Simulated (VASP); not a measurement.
Set up this calculation in VASP 6.6.1, as the native input.

- Task: single point
- Functional: r2SCAN
- Potentials or basis: VASP PAW PBE potentials, release 64 (Pd, Co, O)
- Cutoff: 660 eV
- k mesh: 7 × 7 × 7
- Occupations: fermi-dirac, width 0.0564 eV
- Spin: collinear spin
- Starting moments: [0.15, 0.03, 0.0, 0.0] μB
- Dipole correction: no
- Further INCAR settings: ALGO = Normal; EDIFF = 1e-06; NBANDS = 28

CoPdO2:

```
Pd Co O
1.0
     1.42956    0.82536    5.98960
    -1.42956    0.82536    5.98960
     0.00000   -1.65072    5.98960
Pd Co O
1 1 2
Direct
  0.00000 0.00000 0.00000
  0.50000 0.50000 0.50000
  0.11215 0.11215 0.11215
  0.88785 0.88785 0.88785
```

The input as run:

POSCAR

```
CoPdO2
1.0
    1.4295647500      0.8253588300      5.9895999300
   -1.4295647500      0.8253588300      5.9895999300
    0.0000000000     -1.6507176600      5.9895999300
Pd Co O
1 1 2
Direct
    0.0000000000      0.0000000000      0.0000000000
    0.5000000000      0.5000000000      0.5000000000
    0.1121500000      0.1121500000      0.1121500000
    0.8878500000      0.8878500000      0.8878500000
```

INCAR.step1

```
SYSTEM = CoPdO2
ALGO = Normal
EDIFF = 1E-5
ENCUT = 660
GGA = PE
GGA_COMPAT = .False.
ISMEAR = -1
ISPIN = 2
LASPH = .True.
LCHARG = .False.
LMAXMIX = 4
LREAL = .False.
LWAVE = .True.
MAGMOM = 0.15 0.03 0 0
NBANDS = 28
NELM = 200
PREC = Accurate
SIGMA = 0.0564
```

INCAR.step2

```
SYSTEM = CoPdO2
ALGO = Normal
EDIFF = 1E-6
ENCUT = 660
GGA_COMPAT = .False.
ISIF = 2
ISMEAR = -1
ISPIN = 2
ISTART = 1
LASPH = .True.
LCHARG = .False.
LMAXMIX = 4
LMIXTAU = .True.
LORBIT = 11
LREAL = .False.
LWAVE = .False.
MAGMOM = 0.15 0.03 0 0
METAGGA = R2SCAN
NBANDS = 28
NELM = 200
PREC = Accurate
SIGMA = 0.0564
```

KPOINTS

```
k-points
0
Gamma
  7 7 7
  0 0 0
```

Potentials or basis: VASP PAW PBE potentials, release 64 (Pd, Co, O).

Run with:

```console
$ cat potpaw_PBE.64/Pd/POTCAR potpaw_PBE.64/Co/POTCAR potpaw_PBE.64/O/POTCAR > POTCAR
$ cp INCAR.step1 INCAR
$ mpirun -np 1 vasp_std > vasp.out
$ cp INCAR.step2 INCAR
$ mpirun -np 1 vasp_std > vasp.out
```

Results of the run:

| Quantity | Value |
| --- | --- |
| Pressure | -7.1 GPa |
| Largest force | 0.286 eV/Å |
| Net moment | 0.00 μB per cell |
| Valence electrons inside the program's atomic spheres | Pd 9.36; Co 8.33; O 5.03 |

Caveat: the k points lie up to 0.37 Å⁻¹ apart; the PAW data sets were made with another functional, which shifts forces and pressure a little.

Run time: 63 min on 1 thread of Oxide Virtual Turin-like Processor (shared host), peak memory 0.63 GiB.
